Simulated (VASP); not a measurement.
# MnBeP (P4/nmm) in VASP: single point with PBE

Aim: the single point of MnBeP with PBE.

All numbers are computed with VASP 6.6.1; they aren't measurements. Logs are shortened: lines on timing, memory, paths and dates and some standing lists are left out, and cuts for length are marked.

**1. The cell of the first run**

It takes space group P4/nmm (No. 129, tetragonal). Conventional cell: a = 3.716 Å, b = 3.716 Å, c = 6.165 Å, α = 90.00°, β = 90.00°, γ = 90.00°. Within 3.0 Å of P (site symmetry 4mm) lie 4 Be at 2.31 Å and 5 Mn at 2.62 to 2.75 Å. Mn (site symmetry 4mm) has 6 P at 2.62 to 3.54 Å and 4 Be at 2.86 Å and 8 Mn at 3.19 to 3.72 Å within 3.8 Å. Within 3.0 Å of Be (site symmetry -4m2) lie 4 P at 2.31 Å and 4 Be at 2.63 Å and 4 Mn at 2.86 Å.

**2. Single point, PBE**

Input file INCAR:

```
PREC = Accurate ; ENCUT = 600
EDIFF = 1E-6 ; ISMEAR = -1
SIGMA = 0.1 ; LREAL = False
LASPH = True ; NELM = 120
ALGO = Normal ; ISIF = 2
LWAVE = False ; LCHARG = True
GGA = PE ; LELF = True
LVHAR = True ; NBANDS = 29
GGA_COMPAT = False
```

Input file KPOINTS:

```
regular mesh
0
Gamma
  9 9 6
```

Input file POSCAR:

```
MnBeP
1.0
    3.7163410000      0.0000000000      0.0000000000
    0.0000000000      3.7163410000      0.0000000000
    0.0000000000      0.0000000000      6.1648240000
P Mn Be
2 2 2
Direct
    0.0000000000      0.5000000000      0.7783000000
    0.5000000000      0.0000000000      0.2217000000
    0.0000000000      0.5000000000      0.3530000000
    0.5000000000      0.0000000000      0.6470000000
    0.0000000000      0.0000000000      0.0000000000
    0.5000000000      0.5000000000      0.0000000000
```

Potentials or basis: VASP PAW PBE potentials, release 64 (P, Mn_pv, Be).

Launch:

```console
$ cat potpaw_PBE.64/P/POTCAR potpaw_PBE.64/Mn_pv/POTCAR potpaw_PBE.64/Be/POTCAR > POTCAR
$ mpirun -np 1 vasp_std > vasp.out
```

OUTCAR:

```text
PREC = Accurate
   ENCUT = 600
   EDIFF = 1E-6
   ISMEAR = -1
   LREAL = False
   LASPH = True
   NELM = 120
   ISIF = 2
   GGA = PE

 ion  position               nearest neighbor table
   1  0.000  0.500  0.778-   5 2.31   6 2.31   5 2.31   6 2.31   3 2.62   4 2.75   4 2.75   4 2.75
                             4 2.75
   2  0.500  0.000  0.222-   5 2.31   6 2.31   6 2.31   5 2.31   4 2.62   3 2.75   3 2.75   3 2.75
                             3 2.75
   3  0.000  0.500  0.353-   1 2.62   2 2.75   2 2.75   2 2.75   2 2.75
   4  0.500  0.000  0.647-   2 2.62   1 2.75   1 2.75   1 2.75   1 2.75
   5  0.000  0.000  0.000-   1 2.31   2 2.31   1 2.31   2 2.31
   6  0.500  0.500  0.000-   1 2.31   2 2.31   2 2.31   1 2.31

  LATTYP: Found a simple tetragonal cell.
 ALAT       =     3.7163410000
 C/A-ratio  =     1.6588423936

  Lattice vectors:

 A1 = (   3.7163410000,   0.0000000000,   0.0000000000)
 A2 = (   0.0000000000,   3.7163410000,   0.0000000000)
 A3 = (   0.0000000000,   0.0000000000,   6.1648240000)

Analysis of symmetry for initial positions (statically):
=====================================================================
 Subroutine PRICEL returns:
 Original cell was already a primitive cell.

 Routine SETGRP: Setting up the symmetry group for a
 simple tetragonal supercell.

 Subroutine GETGRP returns: Found 16 space group operations
 (whereof  8 operations were pure point group operations)
 out of a pool of 16 trial point group operations.

The static configuration has the point symmetry D_2d.
 The point group associated with its full space group is D_4h.

Analysis of symmetry for dynamics (positions and initial velocities):
=====================================================================
 Subroutine PRICEL returns:
 Original cell was already a primitive cell.

 Routine SETGRP: Setting up the symmetry group for a
 simple tetragonal supercell.

 Subroutine GETGRP returns: Found 16 space group operations
 (whereof  8 operations were pure point group operations)
 out of a pool of 16 trial point group operations.

The dynamic configuration has the point symmetry D_2d.
 The point group associated with its full space group is D_4h.

 Subroutine INISYM returns: Found 16 space group operations
 (whereof  8 operations are pure point group operations),
 and found     1 'primitive' translations

----------------------------------------------------------------------------------------

                                     Primitive cell

  volume of cell :      85.1436

  direct lattice vectors                    reciprocal lattice vectors
     3.716341000  0.000000000  0.000000000     0.269081874  0.000000000  0.000000000
     0.000000000  3.716341000  0.000000000     0.000000000  0.269081874  0.000000000
     0.000000000  0.000000000  6.164824000     0.000000000  0.000000000  0.162210632

  length of vectors
     3.716341000  3.716341000  6.164824000     0.269081874  0.269081874  0.162210632

  position of ions in fractional coordinates (direct lattice)
     0.000000000  0.500000000  0.778300000
     0.500000000  0.000000000  0.221700000
     0.000000000  0.500000000  0.353000000
     0.500000000  0.000000000  0.647000000
     0.000000000  0.000000000  0.000000000
     0.500000000  0.500000000  0.000000000

  ion indices of the primitive-cell ions
   primitive index   ion index
                 1           1
                 2           2
                 3           3
                 4           4
                 5           5
                 6           6

----------------------------------------------------------------------------------------

 KPOINTS: regular mesh

Automatic generation of k-mesh.
 Grid dimensions read from file:
 generate k-points for:    9    9    6

 Generating k-lattice:

  Cartesian coordinates                     Fractional coordinates (reciprocal lattice)
     0.029897986  0.000000000  0.000000000     0.111111111  0.000000000  0.000000000
     0.000000000  0.029897986  0.000000000     0.000000000  0.111111111  0.000000000
     0.000000000  0.000000000  0.027035105     0.000000000  0.000000000  0.166666667

  Length of vectors
     0.029897986  0.029897986  0.027035105

  Shift w.r.t. Gamma in fractional coordinates (k-lattice)
     0.000000000  0.000000000  0.000000000

 Subroutine IBZKPT returns following result:
 ===========================================

 Found     60 irreducible k-points:

 Following reciprocal coordinates:
            Coordinates               Weight
  0.000000  0.000000  0.000000      1.000000
  0.111111  0.000000  0.000000      4.000000
  0.222222  0.000000  0.000000      4.000000
  0.333333  0.000000  0.000000      4.000000
  0.444444  0.000000  0.000000      4.000000
  0.111111  0.111111  0.000000      4.000000
[... 16 lines left out ...]
  0.333333  0.111111  0.166667     16.000000
  0.444444  0.111111  0.166667     16.000000
 [... further k-points ...]
   k-points           NKPTS =     60   k-points in BZ     NKDIM =     60   number of bands    NBANDS=     29
   number of dos      NEDOS =    301   number of ions     NIONS =      6
   total plane-waves  NPLWV =  45000
   dimension x,y,z NGX =    30 NGY =   30 NGZ =   50
   dimension x,y,z NGXF=    60 NGYF=   60 NGZF=  100
   ions per type =               2   2   2
   NGX,Y,Z   is equivalent  to a cutoff of  13.42, 13.42, 13.48 a.u.
   NGXF,Y,Z  is equivalent  to a cutoff of  26.84, 26.84, 26.97 a.u.
 SYSTEM =  unknown system
   PREC   = accura    normal or accurate (medium, high low for compatibility)
   ISTART =      0    job   : 0-new  1-cont  2-samecut
   ICHARG =      2    charge: 1-file 2-atom 10-const
   ISPIN  =      1    spin polarized calculation?
   LNONCOLLINEAR =      F non collinear calculations
   LSORBIT =      F    spin-orbit coupling
   LASPH  =      T    aspherical Exc in radial PAW
   ENCUT  =  600.0 eV  44.10 Ry    6.64 a.u.   7.42  7.42 12.31*2*pi/ulx,y,z
   NELM   =    120;   NELMIN=  2; NELMDL= -5     # of ELM steps
   EDIFF  = 0.1E-05   stopping-criterion for ELM
   LREAL  =      F    real-space projection
   EDIFFG = 0.1E-04   stopping-criterion for IOM
   NSW    =      0    number of steps for IOM
   IBRION =     -1    ionic relax: 0-MD 1-quasi-New 2-CG
   NFREE  =      0    steps in history (QN), initial steepest desc. (CG)
   ISIF   =      2    stress and relaxation
   ISYM   =      2    0-nonsym 1-usesym 2-fastsym
   POTIM  = 0.5000    time-step for ionic-motion
   TEBEG  =    0.0;   TEEND  =   0.0 temperature during run
   PSTRESS=    0.0 pullay stress
   NELECT =      40.0000    total number of electrons
   NUPDOWN=      -1.0000    fix difference up-down
   EMIN   =  10.00;   EMAX   =-10.00  energy-range for DOS
   EFERMI =   0.00;   METHOD = LEGACY
   ISMEAR =    -1;   SIGMA  =   0.10  broadening in eV -4-tet -1-fermi 0-gaus
   EFERMI_NEDOS =   21; number of points for ismear=-14 and -15
   IALGO  =     38    algorithm
   IMIX   =      4    mixing-type and parameters
     AMIX     =   0.40;   BMIX     =  1.00
     AMIX_MAG =   1.60;   BMIX_MAG =  1.00
  volume/ion in A,a.u.               =      14.19        95.76
  Fermi-wavevector in a.u.,A,eV,Ry     =   1.272656  2.404970 22.036707  1.619652
  Thomas-Fermi vector in A             =   2.405522
   LORBIT       =      0    0 simple, 1 ext, 2 COOP (PROOUT), +10 PAW based schemes
   GGA     = PE    functional components
   LHFCALC =     F    Hartree Fock is set to
   AEXX    =    0.0000 exact exchange contribution
   IVDW    =     0    specifies the selected vdW correction
   LEPSILON=     F    determine dielectric tensor
   LRPA    =     F    only Hartree local field effects (RPA)
 non-spin polarized calculation
  energy-cutoff  :      600.00
  volume of cell :       85.14
 maximum number of plane-waves:      2881
 NGX is ok and might be reduce to    30

 number of electron      40.0000008 magnetization

 Free energy of the ion-electron system (eV)
  ---------------------------------------------------
  ext. energy  EPLUGINS =         0.00000000
  ---------------------------------------------------
  free energy    TOTEN  =       -33.74305980 eV

  energy without entropy =      -33.34926538  energy(sigma->0) =      -33.54616259

 E-fermi :   6.8193     XC(G=0): -10.8623

 val. band max:        6.8185732804   @ k =   0.2222   0.1111   0.0000
 cond. band min:       6.8212292196   @ k =   0.3333   0.2222   0.0000
 fundamental gap:      0.0026559392
 Fermi energy:         6.8193100255

 k-point     1 :       0.0000    0.0000    0.0000
  band No.  band energies     occupation
      1     -40.8962      2.00000
      2     -40.8962      2.00000
      3     -40.8811      2.00000
      4     -40.8811      2.00000
      5     -40.8150      2.00000
      6     -40.8012      2.00000
[... 21 lines left out ...]
     28      10.3532      0.00000
     29      10.6987      0.00000

 k-point     2 :       0.1111    0.0000    0.0000
  band No.  band energies     occupation
      1     -40.8963      2.00000
      2     -40.8957      2.00000
      3     -40.8822      2.00000
      4     -40.8816      2.00000
      5     -40.8144      2.00000
      6     -40.8015      2.00000
[... 21 lines left out ...]
     28      10.5580      0.00000
     29      10.8806      0.00000

 k-point     3 :       0.2222    0.0000    0.0000
  band No.  band energies     occupation
      1     -40.8966      2.00000
      2     -40.8943      2.00000
      3     -40.8851      2.00000
      4     -40.8827      2.00000
      5     -40.8127      2.00000
      6     -40.8023      2.00000
[... 21 lines left out ...]
     28      11.0213      0.00000
     29      11.3487      0.00000

 k-point     4 :       0.3333    0.0000    0.0000
  band No.  band energies     occupation
      1     -40.8963      2.00000
      2     -40.8922      2.00000
      3     -40.8889      2.00000
      4     -40.8846      2.00000
      5     -40.8104      2.00000
      6     -40.8036      2.00000
[... 21 lines left out ...]
     28      11.2137      0.00000
     29      11.7342      0.00000

 k-point     5 :       0.4444    0.0000    0.0000
  band No.  band energies     occupation
      1     -40.8950      2.00000
      2     -40.8925      2.00000
      3     -40.8896      2.00000
      4     -40.8870      2.00000
      5     -40.8079      2.00000
      6     -40.8056      2.00000
[... 21 lines left out ...]
     28      11.0989      0.00000
     29      11.6582      0.00000
[... 510 lines left out ...]
     28      10.6750      0.00000
     29      10.7829      0.00000

 k-point    22 :       0.2222    0.1111    0.1667
  band No.  band energies     occupation
      1     -40.8974      2.00000
      2     -40.8932      2.00000
      3     -40.8870      2.00000
      4     -40.8820      2.00000
      5     -40.8124      2.00000
      6     -40.8025      2.00000
[... 21 lines left out ...]
     28      10.9708      0.00000
     29      11.0845      0.00000

 k-point    23 :       0.3333    0.1111    0.1667
  band No.  band energies     occupation
      1     -40.8974      2.00000
      2     -40.8910      2.00000
      3     -40.8907      2.00000
      4     -40.8836      2.00000
      5     -40.8103      2.00000
      6     -40.8039      2.00000
[... 21 lines left out ...]
     28      10.9585      0.00000
     29      11.4025      0.00000

 k-point    24 :       0.4444    0.1111    0.1667
  band No.  band energies     occupation
      1     -40.8964      2.00000
      2     -40.8941      2.00000
      3     -40.8884      2.00000
      4     -40.8859      2.00000
      5     -40.8079      2.00000
      6     -40.8057      2.00000
[... 21 lines left out ...]
     28      10.6981      0.00000
     29      11.5506      0.00000

 [... further k-points ...]

------------------------ aborting loop because EDIFF is reached ----------------------------------------

  FORCE on cell =-STRESS in cart. coord.  units (eV):
  Direction    XX          YY          ZZ          XY          YZ          ZX
  --------------------------------------------------------------------------------------
  -------------------------------------------------------------------------------------
  Total      -13.2235439    -13.2235439    -14.5933560      0.0000000     -0.0000000      0.0000000
  in kB     -248.8322402   -248.8322402   -274.6084926      0.0000000     -0.0000000      0.0000000
  external PRESSURE =    -257.4243243 kB  Pullay stress =       0.0000000 kB

 VOLUME and BASIS-vectors are now :
 -----------------------------------------------------------------------------
  energy-cutoff  :      600.00
  volume of cell :       85.14
      direct lattice vectors                 reciprocal lattice vectors
     3.716341000  0.000000000  0.000000000     0.269081874  0.000000000  0.000000000
     0.000000000  3.716341000  0.000000000     0.000000000  0.269081874  0.000000000
     0.000000000  0.000000000  6.164824000     0.000000000  0.000000000  0.162210632

 POSITION                                       TOTAL-FORCE (eV/Angst)
 -----------------------------------------------------------------------------------
      0.00000      1.85817      4.79808        -0.000000     -0.000000     -2.176268
      1.85817      0.00000      1.36674         0.000000      0.000000      2.176268
      0.00000      1.85817      2.17618         0.000000     -0.000000      0.192177
      1.85817      0.00000      3.98864        -0.000000     -0.000000     -0.192177
      0.00000      0.00000      0.00000        -0.000000     -0.000000      0.000000
      1.85817      1.85817      0.00000         0.000000     -0.000000      0.000000
 -----------------------------------------------------------------------------------
    total drift:                                0.000000      0.000000     -0.000000

  FREE ENERGIE OF THE ION-ELECTRON SYSTEM (eV)
  ---------------------------------------------------
  free  energy   TOTEN  =       -33.7430597973 eV

  energy  without entropy=      -33.3492653757  energy(sigma->0) =      -33.54616259
```

It took 4.5 min on 1 thread of Intel Xeon 8481C, shared host; peak memory 0.3 GiB.

Results:

```yaml
Free_energy: -33.7431 eV
Pressure: -25.7 GPa
Largest_force: 2.176 eV/Å
Band_gap_on_the_k_mesh: zero (bands 20 and 21 overlap by 0.33 eV)
```

Forces on the atoms (eV/Å):
```
P    0.000  0.000 -2.176
P    0.000  0.000  2.176
Mn   0.000  0.000  0.192
Mn   0.000  0.000 -0.192
Be   0.000  0.000  0.000
Be   0.000  0.000  0.000
```

Caveat: the cell stands under tension; the run has no spin polarisation; forces of over 1 eV/Å act on the atoms, so gaps and moduli don't describe the material at rest.
